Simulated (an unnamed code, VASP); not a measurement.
## Two plane-wave programs on TiW2

```
Ti W
1.0
    -3.17345   -0.00007   -0.00066
     1.58572    1.58745   -4.79939
    -0.00013   -6.35152   -0.00063
Ti W
2 4
Direct
  0.50000 0.00003 0.75001
  0.50003 0.99999 0.25000
  0.17246 0.34506 0.58626
  0.17245 0.34504 0.08625
  0.82753 0.65495 0.91374
  0.82754 0.65494 0.41374
```

Change from the starting cell: cell x2, atoms moved at random (sigma 0.15 Å) and cell strained at random (1.5 %), then relaxed without symmetry.

Alike in both runs: functional PBE; k mesh 8 × 8 × 4; occupations gaussian, width 0.2 eV; no spin polarisation.

The unnamed code relaxed the structure, and its values are those at the end. VASP's run is a single point on that final structure, the one shown.

```csv
,VASP,unnamed code
version,VASP 6.6.1,unnamed code
potentials or method,"VASP PAW PBE potentials, release 64 (Ti_sv, W_sv), cutoff 520 eV","scalar-relativistic, plane waves, PAW"
valence electrons in the cell,80,80
```

The unnamed code gave:

| Quantity | Value |
| --- | --- |
| gap on the k mesh at the Fermi level (eV) | none |
| pressure (GPa) | 0.0 |
| rms of the force components (eV/Å) | 0.002 |

Q: Which values does VASP return?

A: gap on the k mesh at the Fermi level (eV): none; pressure (GPa): 0.3; rms of the force components (eV/Å): 0.017.

A gap of «none» marks a metal or a gap that the smearing closes.

Spin-orbit coupling is off throughout.

Cost of the runs:

|  | unnamed code | VASP |
| --- | --- | --- |
| wall time | 104 s | not given |
| run on | 1 thread | 1 core |
| processor | AMD EPYC 9R45 (Zen 5) | Intel Xeon 6975P-C (Granite Rapids) |
| launch command | `dft run input.yaml --threads 1 --pin off --max-ram 3072MiB --backend cpu --events-out ev --progress --plain --runs-dir out` | `mpirun -np 1 vasp_std > vasp.out` |

Each time is that of a single run on a host shared with other jobs, which can slow it. The unnamed code's time covers its whole relaxation, of 6 steps. The unnamed code was a development build.
